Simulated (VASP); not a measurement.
Wanted: the native input for a VASP 6.6.1 run.

- Task: relaxation of cell and atoms
- Functional: PBE
- Potentials or basis: VASP PAW PBE potentials, release 64 (Si)
- Cutoff: 600 eV
- k mesh: 4 × 4 × 4
- Occupations: gaussian, width 0.1 eV
- Spin: no spin polarisation
- Dipole correction: no
- Further INCAR settings: ALGO = Normal; EDIFF = 1e-06; IBRION = 2; EDIFFG = -0.04; NSW = 90; ISIF = 3

The structure of Si lies in POSCAR:

```
Si
1.0
    6.2721933000      0.0000000000      0.0000000000
    0.0000000000      6.2721933000      0.0000000000
    0.0000000000      0.0000000000      4.3209753500
Si
10
Direct
    0.0522067900      0.7431133300      0.3319454500
    0.9477932100      0.2568866700      0.3319454500
    0.7568866700      0.5522067900      0.3319454500
    0.2431133300      0.4477932100      0.3319454500
    0.4477932100      0.2431133300      0.6680545500
    0.5522067900      0.7568866700      0.6680545500
    0.7431133300      0.0522067900      0.6680545500
    0.2568866700      0.9477932100      0.6680545500
    0.0000000000      0.0000000000      0.0000000000
    0.5000000000      0.5000000000      0.0000000000
```

The cell was generated, and may not be a known phase.

These files were run (other wordings do the same):

INCAR

```
SYSTEM = Si
ALGO     = Normal         ! electronic algorithm
EDIFF    = 1E-6           ! SCF threshold, eV
EDIFFG   = -0.04          ! ionic threshold
ENCUT    = 600            ! plane-wave cutoff, eV
GGA      = PE             ! functional
IBRION   = 2              ! ionic algorithm
ISIF     = 3              ! what is computed and relaxed
ISMEAR   = 0              ! smearing method
LASPH    = .True.         ! aspherical terms in the spheres
LCHARG   = .False.        ! write CHGCAR
LREAL    = .False.        ! projectors in reciprocal space
LWAVE    = .False.        ! write WAVECAR
NELM     = 80             ! most SCF steps
NSW      = 90             ! ionic steps
PREC     = Accurate       ! precision mode
SIGMA    = 0.1            ! smearing width, eV
```

KPOINTS

```
k-points
0
Gamma
  4 4 4
  0 0 0
```

Potentials or basis: VASP PAW PBE potentials, release 64 (Si).

The run is started by

```console
$ cat potpaw_PBE.64/Si/POTCAR > POTCAR
$ mpirun -np 1 vasp_std > vasp.out
```

It gave:

```
Relaxed volume                        : 21.67 Å³/atom
Relaxed cell                          : a = 6.399 Å, b = 6.399 Å, c = 5.294 Å, α = 90.00°, β = 90.00°, γ = 90.00°
Space group after relaxing (to 0.1 Å) : P42_12 (No. 90)
Energy gained by relaxing             : 393.5 meV/atom
Ionic steps                           : 16
Pressure after relaxing               : 0.0 GPa
Largest force after relaxing          : 0.029 eV/Å
Band gap on the k mesh                : zero (bands 20 and 21 overlap by 0.42 eV)
```

Caveat: the k points lie up to 0.30 Å⁻¹ apart in the final cell; the volume moved by over 15 % at a fixed basis, so the end points are rough; semilocal functionals underestimate gaps, and a narrow one can read as zero.

Wall time 8.6 min on 1 thread of Intel(R) Xeon(R) 6975P-C (Granite Rapids), on a shared host, peak memory 0.31 GiB.
